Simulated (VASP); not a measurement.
# ZrC (P6_3/mmc) in VASP: notebook

ZrC is run at these levels: PBEsol, PBEsol+U; tasks: elastic constants, density of states.

All numbers are computed with VASP 6.6.1; they aren't measurements. Logs are shortened: lines on timing, memory, paths and dates and some standing lists are left out, and cuts for length are marked.

### 1 The cell of the first run

Symmetry: P6_3/mmc, No. 194, hexagonal system. Conventional cell: a = 3.391 Å, b = 3.391 Å, c = 5.290 Å, α = 90.00°, β = 90.00°, γ = 120.00°. Zr (site symmetry -6m2) has 6 C at 2.36 Å within 3.1 Å. C (site symmetry -3m) has 6 Zr at 2.36 Å and 2 C at 2.65 Å within 3.1 Å.

### 2 Elastic constants, PBEsol

Input file INCAR:

```
SYSTEM = ZrC
  PREC = Accurate
  ENCUT = 600
  EDIFF = 1E-8
  ISMEAR = -1
  SIGMA = 0.05
  LREAL = .False.
  LASPH = .True.
  NELM = 80
  ALGO = Normal
  ISIF = 3
  LWAVE = .False.
  LCHARG = .False.
  GGA = PS
  NBANDS = 24
  IBRION = 6
  NFREE = 2
  POTIM = 0.015
  NSW = 1
  LUSENCCL = .False.
```

Input file KPOINTS:

```
regular mesh
0
Gamma
  8 8 4
  0 0 0
```

Input file POSCAR:

```
ZrC
1.0
    3.3914762718      0.0000000000      0.0000000000
   -1.6957381359      2.9371046077      0.0000000000
    0.0000000000      0.0000000000      5.2900530000
Zr C
2 2
Direct
    0.6666666667      0.3333333333      0.7500000000
    0.3333333333      0.6666666667      0.2500000000
    0.0000000000      0.0000000000      0.5000000000
    0.0000000000      0.0000000000      0.0000000000
```

Potentials or basis: VASP PAW PBE potentials, release 64 (Zr_sv, C).

The run is started by

```console
$ cat potpaw_PBE.64/Zr_sv/POTCAR potpaw_PBE.64/C/POTCAR > POTCAR
$ mpirun -np 1 vasp_std > vasp.out
```

OUTCAR:

```text
SYSTEM = ZrC
   PREC = Accurate
   ENCUT = 600
   EDIFF = 1E-8
   ISMEAR = -1
   LREAL = .False.
   LASPH = .True.
   NELM = 80
   ISIF = 3
   GGA = PS
   IBRION = 6
   NFREE = 2
   POTIM = 0.015
   NSW = 1

 ion  position               nearest neighbor table
   1  0.667  0.333  0.750-   3 2.36   4 2.36   3 2.36   4 2.36   3 2.36   4 2.36   2 3.29   2 3.29
                             2 3.29   2 3.29   2 3.29   2 3.29
   2  0.333  0.667  0.250-   3 2.36   4 2.36   3 2.36   4 2.36   3 2.36   4 2.36   1 3.29   1 3.29
                             1 3.29   1 3.29   1 3.29   1 3.29
   3  0.000  0.000  0.500-   1 2.36   2 2.36   2 2.36   1 2.36   1 2.36   2 2.36
   4  0.000  0.000  0.000-   1 2.36   2 2.36   2 2.36   1 2.36   1 2.36   2 2.36

  LATTYP: Found a hexagonal cell.
 ALAT       =     3.3914762718
 C/A-ratio  =     1.5598083478

  Lattice vectors:

 A1 = (   3.3914762718,   0.0000000000,   0.0000000000)
 A2 = (  -1.6957381359,   2.9371046077,   0.0000000000)
 A3 = (   0.0000000000,   0.0000000000,   5.2900530000)

Analysis of symmetry for initial positions (statically):
=====================================================================
 Subroutine PRICEL returns:
 Original cell was already a primitive cell.

 Routine SETGRP: Setting up the symmetry group for a
 hexagonal supercell.

 Subroutine GETGRP returns: Found 24 space group operations
 (whereof 12 operations were pure point group operations)
 out of a pool of 24 trial point group operations.

The static configuration has the point symmetry D_3d.
 The point group associated with its full space group is D_6h.

Analysis of symmetry for dynamics (positions and initial velocities):
=====================================================================
 Subroutine PRICEL returns:
 Original cell was already a primitive cell.

 Routine SETGRP: Setting up the symmetry group for a
 hexagonal supercell.

 Subroutine GETGRP returns: Found 24 space group operations
 (whereof 12 operations were pure point group operations)
 out of a pool of 24 trial point group operations.

The dynamic configuration has the point symmetry D_3d.
 The point group associated with its full space group is D_6h.

 Subroutine INISYM returns: Found 24 space group operations
 (whereof 12 operations are pure point group operations),
 and found     1 'primitive' translations

----------------------------------------------------------------------------------------

                                     Primitive cell

  volume of cell :      52.6949

  direct lattice vectors                    reciprocal lattice vectors
     3.391476272  0.000000000  0.000000000     0.294856847  0.170235680 -0.000000000
    -1.695738136  2.937104608  0.000000000     0.000000000  0.340471360  0.000000000
     0.000000000  0.000000000  5.290053000     0.000000000 -0.000000000  0.189034023

  length of vectors
     3.391476272  3.391476272  5.290053000     0.340471360  0.340471360  0.189034023

  position of ions in fractional coordinates (direct lattice)
     0.666666667  0.333333333  0.750000000
     0.333333333  0.666666667  0.250000000
     0.000000000  0.000000000  0.500000000
     0.000000000  0.000000000  0.000000000

  ion indices of the primitive-cell ions
   primitive index   ion index
                 1           1
                 2           2
[... 116 lines left out ...]

 Free energy of the ion-electron system (eV)
  ---------------------------------------------------
  ext. energy  EPLUGINS =         0.00000000
  ---------------------------------------------------
  free energy    TOTEN  =       -40.46159280 eV

  energy without entropy =      -40.45274382  energy(sigma->0) =      -40.45716831

------------------------ aborting loop because EDIFF is reached ----------------------------------------

  FORCE on cell =-STRESS in cart. coord.  units (eV):
  Direction    XX          YY          ZZ          XY          YZ          ZX
  --------------------------------------------------------------------------------------
  -------------------------------------------------------------------------------------
  Total       -2.8255285     -2.8255285     -1.8004726      0.0000000     -0.0000000      0.0000000
  in kB      -85.9096718    -85.9096718    -54.7430358      0.0000000     -0.0000000      0.0000000
  external PRESSURE =     -75.5207932 kB  Pullay stress =       0.0000000 kB
[... 95 lines left out ...]
  FREE ENERGIE OF THE ION-ELECTRON SYSTEM (eV)
  ---------------------------------------------------
  free  energy   TOTEN  =       -40.4901460654 eV

  energy  without entropy=      -40.4812923413  energy(sigma->0) =      -40.48571920

[... ionic steps 4 to 18 ...]

--------------------------------------- Ionic step       19  -------------------------------------------

 number of electron      32.0000000 magnetization

------------------------ aborting loop because EDIFF is reached ----------------------------------------
[... 71 lines left out ...]
--------------------------------------- Ionic step       21  -------------------------------------------

 number of electron      32.0000001 magnetization

 Free energy of the ion-electron system (eV)
  ---------------------------------------------------
  ext. energy  EPLUGINS =         0.00000000
  ---------------------------------------------------
  free energy    TOTEN  =       -40.46058599 eV

  energy without entropy =      -40.45174180  energy(sigma->0) =      -40.45616389

 E-fermi :   9.6752     XC(G=0): -12.2049

 val. band max:        9.6734900301   @ k =   0.1250   0.1250   0.2500
 cond. band min:       9.6848839276   @ k =   0.2500   0.2500   0.2500
 fundamental gap:      0.0113938975
 Fermi energy:         9.6751567635

 k-point     1 :       0.0000    0.0000    0.0000
  band No.  band energies     occupation
      1     -38.6142      2.00000
      2     -38.4961      2.00000
      3     -17.1984      2.00000
      4     -16.4990      2.00000
      5     -16.4990      2.00000
      6     -16.3974      2.00000
[... 637 lines left out ...]
     23      16.1087      0.00000
     24      16.1392      0.00000

 [... further k-points ...]
[... 5 lines left out ...]
  --------------------------------------------------------------------------------------
  -------------------------------------------------------------------------------------
  Total       -2.8217962     -2.8217962     -1.8005434      0.0000000      0.0000000      0.0000000
  in kB      -85.7961920    -85.7961920    -54.7451887      0.0000000      0.0000000      0.0000000
  external PRESSURE =     -75.4458576 kB  Pullay stress =       0.0000000 kB
[... 19 lines left out ...]
  FREE ENERGIE OF THE ION-ELECTRON SYSTEM (eV)
  ---------------------------------------------------
  free  energy   TOTEN  =       -40.4605859859 eV

  energy  without entropy=      -40.4517418001  energy(sigma->0) =      -40.45616389

 INTERNAL STRAIN TENSORS FROM STRAINED CELLS
 ============================================

 INTERNAL STRAIN TENSOR FOR ION    1 for displacements in x,y,z  (eV/Angst):
          X           Y           Z          XY          YZ          ZX
  --------------------------------------------------------------------------------
  x     0.00000    -0.00000    -0.00000     0.98432     0.00000     0.00000
  y     0.97267    -0.94878    -0.00000     0.00005     0.00001    -0.00003
  z    -0.00000     0.00000     0.00000     0.00000    -0.02772    -0.00000

 INTERNAL STRAIN TENSORS FROM DISPLACED ATOMS
 ============================================

 INTERNAL STRAIN TENSOR FOR ION    1 for displacements in x,y,z  (eV/Angst):
          X           Y           Z          XY          YZ          ZX
  --------------------------------------------------------------------------------
  x     0.00000     0.00000     0.00000     0.98579     0.00000     0.00000
  y     0.98579    -0.98579    -0.00000     0.00000     0.00000     0.00000
  z     0.00000     0.00000     0.00000     0.00000     0.00000     0.00000

 INTERNAL STRAIN TENSOR FOR ION    4 for displacements in x,y,z  (eV/Angst):
          X           Y           Z          XY          YZ          ZX
  --------------------------------------------------------------------------------
  x     0.00000     0.00000     0.00000     0.00000     0.00000     0.00000
  y     0.00000     0.00000     0.00000     0.00000     0.00000     0.00000
  z     0.00000     0.00000     0.00000     0.00000     0.00000     0.00000

 Eigenvectors and eigenvalues of the dynamical matrix
 ----------------------------------------------------

   1 f  =   17.845480 THz   112.126460 2PiTHz  595.261149 cm-1    73.802943 meV
             X         Y         Z           dx          dy          dz
      1.695738  0.979035  3.967540     0.241185    0.000001    0.000000
     -0.000000  1.958070  1.322513     0.241185    0.000001   -0.000000
      0.000000  0.000000  2.645027    -0.664703   -0.000002    0.000000
      0.000000  0.000000  0.000000    -0.664703   -0.000002   -0.000000
[... 71 lines left out ...]
  12 f/i=    0.000169 THz     0.001060 2PiTHz    0.005629 cm-1     0.000698 meV
             X         Y         Z           dx          dy          dz
      1.695738  0.979035  3.967540    -0.517025    0.417750   -0.000000
     -0.000000  1.958070  1.322513    -0.517025    0.417750   -0.000000
      0.000000  0.000000  2.645027    -0.187601    0.151579   -0.000000
      0.000000  0.000000  0.000000    -0.187601    0.151579   -0.000000

--------------------------------------------------------------------------------------------------------

 ELASTIC MODULI CONTR FROM IONIC RELAXATION (kBar)
 Direction    XX          YY          ZZ          XY          YZ          ZX
 --------------------------------------------------------------------------------
 XX          -4.5771      4.5771      0.0000     -0.0000      0.0000      0.0000
 YY           4.5771     -4.5771     -0.0000      0.0000      0.0000      0.0000
 ZZ           0.0000     -0.0000     -0.0000      0.0000      0.0000      0.0000
 XY          -0.0000      0.0000      0.0000     -4.5771      0.0000      0.0000
 YZ           0.0000      0.0000      0.0000      0.0000      0.0000      0.0000
 ZX           0.0000      0.0000      0.0000      0.0000      0.0000      0.0000
 --------------------------------------------------------------------------------

 TOTAL ELASTIC MODULI (kBar)
 Direction    XX          YY          ZZ          XY          YZ          ZX
 --------------------------------------------------------------------------------
 XX        3713.2393   1275.5142   1340.8927     -0.0000     -0.0000     -0.0000
 YY        1275.5142   3713.2393   1340.8927      0.0000     -0.0000      0.0000
 ZZ        1340.8927   1340.8927   3492.7778      0.0000      0.0000     -0.0000
 XY          -0.0000      0.0000      0.0000   1218.8625      0.0000      0.0000
 YZ          -0.0000     -0.0000      0.0000      0.0000   1535.6726      0.0000
 ZX          -0.0000      0.0000     -0.0000     -0.0000      0.0000   1535.6725
 --------------------------------------------------------------------------------
```

It took 28 min on 1 × NVIDIA H100 80GB with 1 thread of AMD EPYC 7R13 (Zen 3), shared host; peak memory 1.5 GiB.

What came out:

- Voigt bulk modulus: 202 GPa
- Highest phonon frequency at Γ, LO-TO splitting left out: 595 cm⁻¹

Phonon frequencies in cm⁻¹ (negative: imaginary):
```
              q point                                frequencies
(0.000, 0.000, 0.000)  0 0 0 196 196 299 339 441 441 551 595 595
```

Elastic tensor in Voigt notation (GPa, in the Cartesian axes of the cell as first typed):
```
363 119 127   0   0   0
119 363 127   0   0   0
127 127 344   0   0   0
  0   0   0 154   0   0
  0   0   0   0 154   0
  0   0   0   0   0 122
```

Clamped-ion elastic tensor (GPa):
```
363 119 127   0   0   0
119 363 127   0   0   0
127 127 344   0   0   0
  0   0   0 154   0   0
  0   0   0   0 154   0
  0   0   0   0   0 122
```

On the elastic constants: the pressures along x, y and z are −8.6, −8.6 and −5.5 GPa, from OUTCAR's first "in kB" line. VASP's IBRION = 6 tables leave the pressure out of the nine constants of the upper-left block (C11, C12, …, C33). This is a convention, and it matters only for a stressed cell: the moduli and the test of stability need the slopes of stress against strain, which include it. So each of those nine had the mean of the pressures along its two axes added, and the others, such as C44, are unchanged. For a stress that isn't hydrostatic this is approximate, and the constants may still be off by about 3.1 GPa. That makes C11 363 GPa in place of 371, and the Voigt bulk modulus 202 GPa in place of 209. The table in the OUTCAR excerpt is as VASP printed it.

Caveat: the cell is under stress, which shifts elastic constants; the PAW data sets were made with another functional, which shifts forces and pressure a little.

[end of part 1 of 2]
